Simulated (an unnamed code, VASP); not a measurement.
## Two plane-wave programs on HfO2

```
CELL_PARAMETERS angstrom
5.11800 0.00000 0.00000
0.00000 5.18570 0.00000
-0.85866 0.00000 5.21387
ATOMIC_POSITIONS crystal
Hf 0.27550 0.46030 0.70800
Hf 0.72450 0.96030 0.79200
Hf 0.72450 0.53970 0.29200
Hf 0.27550 0.03970 0.20800
O 0.07420 0.16840 0.84670
O 0.92580 0.66840 0.65330
O 0.92580 0.83160 0.15330
O 0.07420 0.33160 0.34670
O 0.44870 0.74190 0.98010
O 0.55130 0.24190 0.51990
O 0.55130 0.25810 0.01990
O 0.44870 0.75810 0.48010
```

Alike in both runs: task relaxation of cell and atoms; functional RPBE; dispersion D4; k mesh 5 × 5 × 5; occupations fermi-dirac, width 0.05 eV; no spin polarisation.

|  | VASP | unnamed code |
| --- | --- | --- |
| version | VASP 6.6.1 | unnamed code |
| potentials or method | VASP PAW PBE potentials, release 64 (Hf_pv, O) | unnamed-code PAW |
| plane-wave cutoff (eV) | 600 | 420 |
| valence electrons in the cell | 88 | 152 |

The unnamed code gave:

| Item | Value |
| --- | --- |
| relaxed volume (Å³/atom) | 11.66 |
| relaxed length of the cell vector where the two differ most in proportion (Å) | 5.305 |

Task: Which values does VASP return?

Result: Relaxed volume (Å³/atom): 11.48; relaxed length of the cell vector where the two differ most in proportion (Å): 5.271.

VASP's potentials were made for PBE, not for RPBE. VASP's potentials hold 88 valence electrons a cell and the unnamed code's 152, so a difference there can come from the potentials and not from the codes.

Spin-orbit coupling is off throughout. Noted on the unnamed code's run: odd divisions of the mesh miss points on the zone boundary, where band edges often lie, so the gap on the mesh can be too wide; the plane-wave basis is chosen anew once the cell has moved, so the energies of steps on either side of that aren't comparable.

Run times:

- unnamed code: 100 s of wall time on 4 threads of an Intel Xeon at 2.5 GHz (Skylake/Cascade Lake), started by `dft run input.yaml --threads 4 --pin off --max-ram 11264MiB --backend cpu --events-out ev --progress --plain --runs-dir out`.

Each run was timed once on a shared host, so it is rough. The unnamed code's time covers its whole relaxation, of 9 steps. The unnamed code was a development build.
